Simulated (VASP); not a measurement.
Write the native input for VASP 6.6.1 that does the following.

```
Task                   : single point
Functional             : PBE
Potentials or basis    : VASP PAW PBE potentials, release 64 (Si, Sn_d, C)
Cutoff                 : 520 eV
k mesh                 : 1 × 1 × 1
Occupations            : fermi-dirac, width 0.01 eV
Spin                   : no spin polarisation
Dipole correction      : no
Further INCAR settings : LREAL = Auto; ALGO = Normal; EDIFF = 1e-06; NBANDS = 88
```

The structure of Si15SnC15 (a cell with a defect) (vacancy hop of C beside Sn) lies in POSCAR:

```
Si15SnC15
1.0
    6.1879230300      0.0000000600      0.0000000000
   -3.0939615600      5.3588985100      0.0000000000
    0.0000000000      0.0000000000     10.1287833600
Si Sn C
15 1 15
Direct
    0.3309009888      0.1672528372      0.9398820827
   -0.0100802293     -0.0065985574      0.6906730800
    0.0071663154      0.0058939350      0.1858212317
    0.3309038168      0.6669424647      0.9398730984
    0.1551983236      0.8292679890      0.4413641640
   -0.0100680443      0.4998180122      0.6906678474
    0.0071818726      0.5046083621      0.1858200470
    0.8306181593      0.1669594878      0.9379184708
    0.7145326191      0.2894301794      0.4208259619
    0.4892850500     -0.0037061776      0.6896885590
    0.5017392005      0.0025344704      0.1857543925
    0.8315726835      0.6674151308      0.9385547762
    0.7144722835      0.9282909441      0.4208126335
    0.4880656485      0.4956708857      0.7056667860
    0.5097263761      0.5065038952      0.1831460832
    0.2474798140      0.3754232295      0.4514118663
    0.3237611646      0.1625360098      0.7518854663
    0.1804198076      0.3418532719      0.2305427925
   -0.0018354344      0.0009962868     -0.0031316693
    0.3237828449      0.6645287224      0.7518957341
    0.1676649531      0.8355200199      0.2501773323
   -0.0044852011      0.5140364191      0.5072579615
   -0.0018055719      0.5004924044     -0.0031051113
    0.8255563502      0.1644358349      0.7476679805
    0.6739516862      0.3373788394      0.2425264627
    0.4785400373     -0.0090505593      0.5047730629
    0.4975802555      0.0004338522     -0.0016899364
    0.8199684343      0.6616150584      0.7508835691
    0.6739181655      0.8398574728      0.2425199466
    0.9954632058      0.9847807213      0.5072745479
    0.5019844133      0.5026157829     -0.0035425775
```

The input as run:

INCAR

```
SYSTEM = Si15SnC15
PREC = Accurate ; ENCUT = 520
EDIFF = 1E-6 ; ISMEAR = -1
SIGMA = 0.01 ; LREAL = Auto
LASPH = .True. ; NELM = 120
ALGO = Normal ; ISIF = 2
LWAVE = .False. ; LCHARG = .False.
GGA = PE ; NBANDS = 88
GGA_COMPAT = .False.
```

KPOINTS

```
regular mesh
0
Gamma
  1 1 1
  0 0 0
```

Potentials or basis: VASP PAW PBE potentials, release 64 (Si, Sn_d, C).

Command:

```bash
$ cat potpaw_PBE.64/Si/POTCAR potpaw_PBE.64/Sn_d/POTCAR potpaw_PBE.64/C/POTCAR > POTCAR
$ mpirun -np 1 vasp_gam > vasp.out
```

Results of the run:

- Pressure: 9.2 GPa
- Largest force: 0.025 eV/Å
- Band gap on the k mesh: 0.71 eV

Caveat: the k points lie up to 1.17 Å⁻¹ apart; spin-orbit coupling is left out, which moves the levels of the heavy elements.

Run time: 2.2 min on 1 thread of Intel Xeon 8259CL (shared host), peak memory 0.42 GiB.
